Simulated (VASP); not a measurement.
# KMgF3 (Pm-3m) in VASP: relaxation of cell and atoms with LDA

Aim: the relaxation of cell and atoms of KMgF3 with LDA.

All numbers are computed with VASP 6.6.1; they aren't measurements. Logs are shortened: lines on timing, memory, paths and dates and some standing lists are left out, and cuts for length are marked.

**1. The cell of the first run**

The structure is cubic, space group Pm-3m (No. 221). Conventional cell: a = 4.054 Å, b = 4.054 Å, c = 4.054 Å, α = 90.00°, β = 90.00°, γ = 90.00°. K (site symmetry m-3m) has 12 F at 2.87 Å and 8 Mg at 3.51 Å within 3.8 Å. Within 2.7 Å of Mg (site symmetry m-3m) lie 6 F at 2.03 Å. F (site symmetry 4/mmm) has 2 Mg at 2.03 Å within 2.7 Å.

**2. Relaxation of cell and atoms, LDA**

INCAR

```
  PREC = Accurate
  ENCUT = 840
  EDIFF = 1E-7
  ISMEAR = 0
  SIGMA = 0.02
  LREAL = F
  LASPH = T
  NELM = 120
  ALGO = Normal
  ISIF = 3
  LWAVE = F
  LCHARG = F
  IBRION = 2
  NSW = 70
  EDIFFG = -0.005
  GGA_COMPAT = F
  NELMIN = 4
```

KPOINTS

```
Automatic mesh
0
Gamma
  6 6 6
```

POSCAR

```
KMgF3
1.0
    4.0541864042      0.0000000000      0.0000000000
    0.0000000000      4.0541864042      0.0000000000
    0.0000000000      0.0000000000      4.0541864042
K Mg F
1 1 3
Direct
    0.5000000000      0.5000000000      0.5000000000
    0.0000000000      0.0000000000      0.0000000000
    0.5000000000      0.0000000000      0.0000000000
    0.0000000000      0.5000000000      0.0000000000
    0.0000000000      0.0000000000      0.5000000000
```

Potentials or basis: VASP PAW LDA potentials, release 64 (K_sv, Mg_sv, F).

Command:

```
> cat potpaw_LDA.64/K_sv/POTCAR potpaw_LDA.64/Mg_sv/POTCAR potpaw_LDA.64/F/POTCAR > POTCAR
> mpirun -np 1 vasp_std > vasp.out
```

OUTCAR:

```text
PREC = Accurate
   ENCUT = 840
   EDIFF = 1E-7
   ISMEAR = 0
   LREAL = F
   LASPH = T
   NELM = 120
   ISIF = 3
   IBRION = 2
   NSW = 70
   EDIFFG = -0.005
   NELMIN = 4

 ion  position               nearest neighbor table
   1  0.500  0.500  0.500-
   2  0.000  0.000  0.000-   3 2.03   4 2.03   5 2.03   5 2.03   4 2.03   3 2.03
   3  0.500  0.000  0.000-   2 2.03   2 2.03
   4  0.000  0.500  0.000-   2 2.03   2 2.03
   5  0.000  0.000  0.500-   2 2.03   2 2.03

  LATTYP: Found a simple cubic cell.
 ALAT       =     4.0541864042

  Lattice vectors:

 A1 = (   4.0541864042,   0.0000000000,   0.0000000000)
 A2 = (   0.0000000000,   4.0541864042,   0.0000000000)
 A3 = (   0.0000000000,   0.0000000000,   4.0541864042)

Analysis of symmetry for initial positions (statically):
=====================================================================
 Subroutine PRICEL returns:
 Original cell was already a primitive cell.

 Routine SETGRP: Setting up the symmetry group for a
 simple cubic supercell.

 Subroutine GETGRP returns: Found 48 space group operations
 (whereof 48 operations were pure point group operations)
 out of a pool of 48 trial point group operations.

The static configuration has the point symmetry O_h .

Analysis of symmetry for dynamics (positions and initial velocities):
=====================================================================
 Subroutine PRICEL returns:
 Original cell was already a primitive cell.

 Routine SETGRP: Setting up the symmetry group for a
 simple cubic supercell.

 Subroutine GETGRP returns: Found 48 space group operations
 (whereof 48 operations were pure point group operations)
 out of a pool of 48 trial point group operations.

The dynamic configuration has the point symmetry O_h .

 Subroutine INISYM returns: Found 48 space group operations
 (whereof 48 operations are pure point group operations),
 and found     1 'primitive' translations

----------------------------------------------------------------------------------------

                                     Primitive cell

  volume of cell :      66.6363

  direct lattice vectors                    reciprocal lattice vectors
     4.054186404  0.000000000  0.000000000     0.246658614  0.000000000  0.000000000
     0.000000000  4.054186404  0.000000000     0.000000000  0.246658614  0.000000000
     0.000000000  0.000000000  4.054186404     0.000000000  0.000000000  0.246658614

  length of vectors
     4.054186404  4.054186404  4.054186404     0.246658614  0.246658614  0.246658614

  position of ions in fractional coordinates (direct lattice)
     0.500000000  0.500000000  0.500000000
     0.000000000  0.000000000  0.000000000
     0.500000000  0.000000000  0.000000000
     0.000000000  0.500000000  0.000000000
     0.000000000  0.000000000  0.500000000

  ion indices of the primitive-cell ions
   primitive index   ion index
                 1           1
                 2           2
                 3           3
                 4           4
                 5           5

----------------------------------------------------------------------------------------

 KPOINTS: Automatic mesh

Automatic generation of k-mesh.
 Grid dimensions read from file:
 generate k-points for:    6    6    6

 Generating k-lattice:

  Cartesian coordinates                     Fractional coordinates (reciprocal lattice)
     0.041109769  0.000000000  0.000000000     0.166666667  0.000000000  0.000000000
     0.000000000  0.041109769  0.000000000     0.000000000  0.166666667  0.000000000
     0.000000000  0.000000000  0.041109769     0.000000000  0.000000000  0.166666667

  Length of vectors
     0.041109769  0.041109769  0.041109769

  Shift w.r.t. Gamma in fractional coordinates (k-lattice)
     0.000000000  0.000000000  0.000000000

 Subroutine IBZKPT returns following result:
 ===========================================

 Found     20 irreducible k-points:

 Following reciprocal coordinates:
            Coordinates               Weight
  0.000000  0.000000  0.000000      1.000000
  0.166667  0.000000  0.000000      6.000000
  0.333333  0.000000  0.000000      6.000000
  0.500000  0.000000  0.000000      3.000000
  0.166667  0.166667  0.000000     12.000000
  0.333333  0.166667  0.000000     24.000000
[... 12 lines left out ...]
  0.500000  0.500000  0.333333      6.000000
  0.500000  0.500000  0.500000      1.000000
   k-points           NKPTS =     20   k-points in BZ     NKDIM =     20   number of bands    NBANDS=     24
   number of dos      NEDOS =    301   number of ions     NIONS =      5
   total plane-waves  NPLWV =  64000
   dimension x,y,z NGX =    40 NGY =   40 NGZ =   40
   dimension x,y,z NGXF=    80 NGYF=   80 NGZF=   80
   ions per type =               1   1   3
   NGX,Y,Z   is equivalent  to a cutoff of  16.40, 16.40, 16.40 a.u.
   NGXF,Y,Z  is equivalent  to a cutoff of  32.80, 32.80, 32.80 a.u.
 SYSTEM =  unknown system
   PREC   = accura    normal or accurate (medium, high low for compatibility)
   ISTART =      0    job   : 0-new  1-cont  2-samecut
   ICHARG =      2    charge: 1-file 2-atom 10-const
   ISPIN  =      1    spin polarized calculation?
   LNONCOLLINEAR =      F non collinear calculations
   LSORBIT =      F    spin-orbit coupling
   LASPH  =      T    aspherical Exc in radial PAW
   ENCUT  =  840.0 eV  61.74 Ry    7.86 a.u.   9.58  9.58  9.58*2*pi/ulx,y,z
   NELM   =    120;   NELMIN=  4; NELMDL= -5     # of ELM steps
   EDIFF  = 0.1E-06   stopping-criterion for ELM
   LREAL  =      F    real-space projection
   EDIFFG = -.5E-02   stopping-criterion for IOM
   NSW    =     70    number of steps for IOM
   IBRION =      2    ionic relax: 0-MD 1-quasi-New 2-CG
   NFREE  =      1    steps in history (QN), initial steepest desc. (CG)
   ISIF   =      3    stress and relaxation
   ISYM   =      2    0-nonsym 1-usesym 2-fastsym
   POTIM  = 0.5000    time-step for ionic-motion
   TEBEG  =    0.0;   TEEND  =   0.0 temperature during run
   PSTRESS=    0.0 pullay stress
   NELECT =      40.0000    total number of electrons
   NUPDOWN=      -1.0000    fix difference up-down
   EMIN   =  10.00;   EMAX   =-10.00  energy-range for DOS
   EFERMI =   0.00;   METHOD = LEGACY
   ISMEAR =     0;   SIGMA  =   0.02  broadening in eV -4-tet -1-fermi 0-gaus
   EFERMI_NEDOS =   21; number of points for ismear=-14 and -15
   IALGO  =     38    algorithm
   IMIX   =      4    mixing-type and parameters
     AMIX     =   0.40;   BMIX     =  1.00
     AMIX_MAG =   1.60;   BMIX_MAG =  1.00
  volume/ion in A,a.u.               =      13.33        89.94
  Fermi-wavevector in a.u.,A,eV,Ry     =   1.380992  2.609696 25.948194  1.907138
  Thomas-Fermi vector in A             =   2.505818
   LORBIT       =      0    0 simple, 1 ext, 2 COOP (PROOUT), +10 PAW based schemes
   GGA     = CA    functional components
   LHFCALC =     F    Hartree Fock is set to
   AEXX    =    0.0000 exact exchange contribution
   IVDW    =     0    specifies the selected vdW correction
   LEPSILON=     F    determine dielectric tensor
   LRPA    =     F    only Hartree local field effects (RPA)
 conjugate gradient relaxation of ions
 non-spin polarized calculation
 Gauss-broadening in eV      SIGMA  =   0.02
  energy-cutoff  :      840.00
  volume of cell :       66.64
 maximum number of plane-waves:      3743
 NGX is ok and might be reduce to    40

--------------------------------------- Ionic step        1  -------------------------------------------

 number of electron      40.0000024 magnetization

 Free energy of the ion-electron system (eV)
  ---------------------------------------------------
  ext. energy  EPLUGINS =         0.00000000
  ---------------------------------------------------
  free energy    TOTEN  =       -26.72756479 eV

  energy without entropy =      -26.72756479  energy(sigma->0) =      -26.72756479

------------------------ aborting loop because EDIFF is reached ----------------------------------------

  FORCE on cell =-STRESS in cart. coord.  units (eV):
  Direction    XX          YY          ZZ          XY          YZ          ZX
  --------------------------------------------------------------------------------------
  -------------------------------------------------------------------------------------
  Total       -2.9936506     -2.9936506     -2.9936506     -0.0000000      0.0000000     -0.0000000
  in kB      -71.9781299    -71.9781299    -71.9781299     -0.0000000      0.0000000     -0.0000000
  external PRESSURE =     -71.9781299 kB  Pullay stress =       0.0000000 kB

 VOLUME and BASIS-vectors are now :
 -----------------------------------------------------------------------------
  energy-cutoff  :      840.00
  volume of cell :       66.64
      direct lattice vectors                 reciprocal lattice vectors
     4.054186404  0.000000000  0.000000000     0.246658614  0.000000000  0.000000000
     0.000000000  4.054186404  0.000000000     0.000000000  0.246658614  0.000000000
     0.000000000  0.000000000  4.054186404     0.000000000  0.000000000  0.246658614
[... 40 lines left out ...]
 POSITION                                       TOTAL-FORCE (eV/Angst)
 -----------------------------------------------------------------------------------
      1.96854      1.96854      1.96854         0.000000     -0.000000      0.000000
      0.00000      0.00000      0.00000         0.000000      0.000000      0.000000
      1.96854      0.00000     -0.00000         0.000000     -0.000000      0.000000
     -0.00000      1.96854     -0.00000        -0.000000     -0.000000      0.000000
      0.00000      0.00000      1.96854         0.000000      0.000000      0.000000
 -----------------------------------------------------------------------------------
    total drift:                               -0.000000      0.000000     -0.000000

  FREE ENERGIE OF THE ION-ELECTRON SYSTEM (eV)
  ---------------------------------------------------
  free  energy   TOTEN  =       -26.8852642661 eV

  energy  without entropy=      -26.8852642661  energy(sigma->0) =      -26.88526427

--------------------------------------- Ionic step        3  -------------------------------------------

 number of electron      39.9999979 magnetization

 Free energy of the ion-electron system (eV)
  ---------------------------------------------------
  ext. energy  EPLUGINS =         0.00000000
  ---------------------------------------------------
  free energy    TOTEN  =       -26.88932445 eV

  energy without entropy =      -26.88932445  energy(sigma->0) =      -26.88932445

 E-fermi :  -1.6085     XC(G=0): -10.7794

 val. band max:       -1.8180516103   @ k =   0.5000   0.5000   0.5000
 cond. band min:       5.5578822668   @ k =   0.0000   0.0000   0.0000
 fundamental gap:      7.3759338771
 Fermi energy:        -1.6084890477

 k-point     1 :       0.0000    0.0000    0.0000
  band No.  band energies     occupation
      1     -71.3345      2.00000
      2     -38.8441      2.00000
      3     -38.8441      2.00000
      4     -38.8441      2.00000
      5     -26.8903      2.00000
      6     -21.6777      2.00000
[... 16 lines left out ...]
     23       8.0293      0.00000
     24      10.3370      0.00000
[... 533 lines left out ...]
 POSITION                                       TOTAL-FORCE (eV/Angst)
 -----------------------------------------------------------------------------------
      1.95842      1.95842      1.95842         0.000000      0.000000      0.000000
      0.00000      0.00000      0.00000         0.000000      0.000000      0.000000
      1.95842      0.00000     -0.00000         0.000000     -0.000000      0.000000
     -0.00000      1.95842     -0.00000        -0.000000     -0.000000      0.000000
      0.00000      0.00000      1.95842         0.000000      0.000000      0.000000
 -----------------------------------------------------------------------------------
    total drift:                               -0.000000      0.000000     -0.000000

  FREE ENERGIE OF THE ION-ELECTRON SYSTEM (eV)
  ---------------------------------------------------
  free  energy   TOTEN  =       -26.8893244547 eV

  energy  without entropy=      -26.8893244547  energy(sigma->0) =      -26.88932445

 reached required accuracy - stopping structural energy minimisation
```

Wall time 2.4 min (1 thread of Intel Xeon Platinum 8259CL at 2.50GHz (Skylake/Cascade Lake), shared host); peak memory 0.23 GiB.

What came out:

```
Free energy                           : -26.8893 eV
Relaxed volume                        : 12.02 Å³/atom
Relaxed cell                          : a = 3.917 Å, b = 3.917 Å, c = 3.917 Å, α = 90.00°, β = 90.00°, γ = 90.00°
Space group after relaxing (to 0.1 Å) : Pm-3m (No. 221)
Energy gained by relaxing             : 32.4 meV/atom
Ionic steps                           : 3
Pressure after relaxing               : 0.0 GPa
Band gap on the k mesh                : 7.38 eV (least direct gap 7.70 eV)
```

The path:
```csv
step,energy change (eV),largest force (eV/Å),pressure (GPa),volume (Å³)
1,0.0000,0.0000,-7.20,66.64
2,-0.1577,0.0000,-1.34,61.03
3,-0.1618,0.0000,-0.04,60.09
```

Final structure:
```xyz
5
Lattice="3.9168 0.0000 0.0000 0.0000 3.9168 0.0000 0.0000 0.0000 3.9168" Properties=species:S:1:pos:R:3 pbc="T T T"
K     1.9584    1.9584    1.9584
Mg    0.0000    0.0000    0.0000
F     1.9584    0.0000    0.0000
F     0.0000    1.9584    0.0000
F     0.0000    0.0000    1.9584
```

Levels at points of the mesh, in eV from the valence-band top:
```csv
k point,band 18,band 19,band 20,band 21,band 22,band 23
"(0.00, 0.00, 0.00)",-0.32,-0.32,-0.32,7.38,9.85,9.85
"(0.50, 0.00, 0.00)",-0.94,-0.57,-0.57,10.13,10.69,11.00
"(0.50, 0.50, 0.00)",-0.96,-0.96,-0.02,11.01,11.70,12.78
"(0.50, 0.50, 0.50)",0.00,0.00,0.00,10.39,10.39,10.39
```
